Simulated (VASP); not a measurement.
Here is a VASP 6.6.1 calculation.

File INCAR:

```
SYSTEM = Al3GaN4
PREC     = Accurate       ! precision mode
ENCUT    = 600            ! plane-wave cutoff, eV
EDIFF    = 1E-6           ! SCF threshold, eV
ISMEAR   = 0              ! smearing method
SIGMA    = 0.05           ! smearing width, eV
LREAL    = .False.        ! projectors in reciprocal space
LASPH    = .True.         ! aspherical terms in the spheres
NELM     = 60             ! most SCF steps
ALGO     = Normal         ! electronic algorithm
ISIF     = 3              ! what is computed and relaxed
LWAVE    = .False.        ! write WAVECAR
LCHARG   = .False.        ! write CHGCAR
GGA      = PS             ! functional
IBRION   = 2              ! ionic algorithm
NSW      = 100            ! ionic steps
EDIFFG   = -0.01          ! ionic threshold
```

File KPOINTS:

```
Automatic mesh
0
Gamma
  6 6 6
  0 0 0
```

The input POSCAR:

```
Al3GaN4
1.0
    4.5248162657     -0.1693143114      0.2047868652
   -0.1693143114      4.4176162694      0.2449098038
    0.2047868652      0.2449098038      4.1550158308
Al Ga N
3 1 4
Direct
    0.4782560876      0.5472711699      0.0296903479
    0.4798343670     -0.0288990036      0.5446302184
    0.0191487591      0.5291024833      0.5050507795
    0.0339245020     -0.0149459340      0.0196423678
    0.7856487620      0.7448659863      0.2073908838
    0.7369212222      0.2288990974      0.7416239668
    0.2639758377      0.7462019513      0.7299605749
    0.2022904623      0.2475042495      0.2220108608
```

Potentials or basis: VASP PAW PBE potentials, release 64 (Al, Ga_d, N).

Launch:

```console
$ cat potpaw_PBE.64/Al/POTCAR potpaw_PBE.64/Ga_d/POTCAR potpaw_PBE.64/N/POTCAR > POTCAR
$ mpirun -np 1 vasp_std > vasp.out
```

(1) Predict the space group after relaxing (to 0.1 Å).

(2) Estimate the relaxed volume.

(3) What does it give for the relaxed cell?

(4) Estimate the band gap on the k mesh.

Answers

(1) P-43m (No. 215).

(2) 10.69 Å³/atom.

(3) a = 4.405 Å, b = 4.406 Å, c = 4.406 Å, α = 90.00°, β = 90.00°, γ = 90.01°.

(4) 3.31 eV.

Caveat: the PAW data sets were made with another functional, which shifts forces and pressure a little.

Cost: the PBEsol cell relaxation behind this (8 atoms in its input) needed 25 min on one MPI rank of Intel Xeon 6975P-C (Granite Rapids). The host was shared with other jobs.
